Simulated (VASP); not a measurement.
## AlGa2N3: vibrations by perturbation theory with PBE

AlGa2N3:

```
Al Ga N
1.0
     3.18192    0.00000    0.00000
    -1.59096    2.75562    0.00000
     0.00000    0.00000    7.79548
Al Ga N
1 2 3
Direct
  0.66667 0.33333 0.33309
  0.00000 0.00000 0.00276
  0.33333 0.66667 0.66407
  0.33333 0.66667 0.91632
  0.66667 0.33333 0.57678
  0.00000 0.00000 0.25698
```

```json
{"Program": "VASP 6.6.1", "Task": "vibrations by perturbation theory", "Functional": "PBE", "Potentials or basis": "VASP PAW PBE potentials, release 64 (Al, Ga_d, N)", "Cutoff": "520 eV", "k mesh": "12 × 12 × 4", "Occupations": "gaussian, width 0.01 eV", "Spin": "no spin polarisation", "Dipole correction": "no", "Further INCAR settings": "ALGO = Normal; EDIFF = 1e-08; NBANDS = 31; IBRION = 8; NSW = 1"}
```

```
Electronic dielectric tensor (diagonal)                 : 5.49, 5.49, 5.47
Born charges (mean of the diagonal)                     : Al +2.62; Ga +2.58, +2.65; N -2.59, -2.69, -2.57 e
Highest phonon frequency at Γ, LO-TO splitting left out : 727 cm⁻¹
```

Phonon frequencies in cm⁻¹ (negative: imaginary):
| q point | frequencies |
| --- | --- |
| (0.000, 0.000, 0.000) | 0 0 0 121 121 167 167 284 377 532 532 545 545 561 601 601 683 727 |

Electronic dielectric tensor:
```
5.49 0.00 0.00
0.00 5.49 0.00
0.00 0.00 5.47
```

Born effective charge tensors (e):
atom 1, Al
```
2.54 0.00 0.00
0.00 2.54 0.00
0.00 0.00 2.79
```
atom 2, Ga
```
2.65 0.00 0.00
0.00 2.65 0.00
0.00 0.00 2.43
```
atom 3, Ga
```
2.66 0.00 0.00
0.00 2.66 0.00
0.00 0.00 2.64
```
atom 4, N
```
-2.64  0.00  0.00
 0.00 -2.64  0.00
 0.00  0.00 -2.49
```
atom 5, N
```
-2.69  0.00  0.00
 0.00 -2.69  0.00
 0.00  0.00 -2.67
```
atom 6, N
```
-2.51  0.00  0.00
 0.00 -2.51  0.00
 0.00  0.00 -2.69
```

It took 2.8 h on 1 thread of Oxide Virtual Turin-like Processor, on a shared host, peak memory 1.4 GiB.
